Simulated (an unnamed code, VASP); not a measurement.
## CsYbS2 in VASP and in the unnamed code

```
Cs S Yb
1.0
     4.24648    0.00000    0.00000
    -2.12324    3.67756    0.00000
     0.00000    0.00000   15.71903
Cs S Yb
2 4 2
Direct
  0.66667 0.33333 0.25000
  0.33333 0.66667 0.75000
  0.66667 0.33333 0.90968
  0.33333 0.66667 0.09032
  0.33333 0.66667 0.40969
  0.66667 0.33333 0.59032
  0.00000 0.00000 0.50000
  0.00000 0.00000 0.00000
```

Alike in both runs: task single point; functional LDA; k mesh 5 × 5 × 2; occupations gaussian, width 0.05 eV; collinear spin; Hubbard terms Yb f U = 8.0 eV, J = 0.5 eV.

|  | VASP | unnamed code |
| --- | --- | --- |
| version | VASP 6.6.1 | unnamed code |
| potentials or method | VASP PAW PBE potentials, release 64 (Cs_sv, S, Yb) | scalar-relativistic, plane waves, PAW |
| plane-wave cutoff (eV) | 520 | 420 |
| valence electrons in the cell | 90 | 90 |

The unnamed code gave:

- pressure (GPa): -5.7
- traceless stress, the component that is largest in VASP (GPa): 1.17
- rms of the force components (eV/Å): 0.197
- net moment per atom (μB): 0.24
- size of the moment on the site where the two differ most (μB): 0.64

What did VASP give for the same quantities?

Pressure (GPa): -6.7; traceless stress, the component that is largest in VASP (GPa): 1.88; rms of the force components (eV/Å): 0.246; net moment per atom (μB): 0.25; size of the moment on the site where the two differ most (μB): 0.86.

VASP's potentials were made for PBE, not for LDA. LDA's correlation is that of Perdew and Zunger in VASP and of Perdew and Wang (1992) in the unnamed code. Site moments also hang on the region over which each program counts them. The programs project onto different local orbitals, so the same U acts differently, and such runs can settle in different states. Atom by atom the forces differ by 0.049 eV/Å (rms over components). The unnamed code's warnings: filled band counts differ across k points, specified occupation not kept, symmetry narrowed by occupation matrices.

Neither program's run includes spin-orbit coupling.

Cost of the runs:

- unnamed code: 5.9 min of wall time on 8 threads of an Arm Neoverse N1, started by `dft run input.yaml --threads 8 --pin off --max-ram 12288MiB --backend cpu --events-out ev --progress --plain --runs-dir out`.

Each run was timed once on a host shared with other jobs, which can slow it. A time includes anything else that the run computed. The unnamed code was a development build.
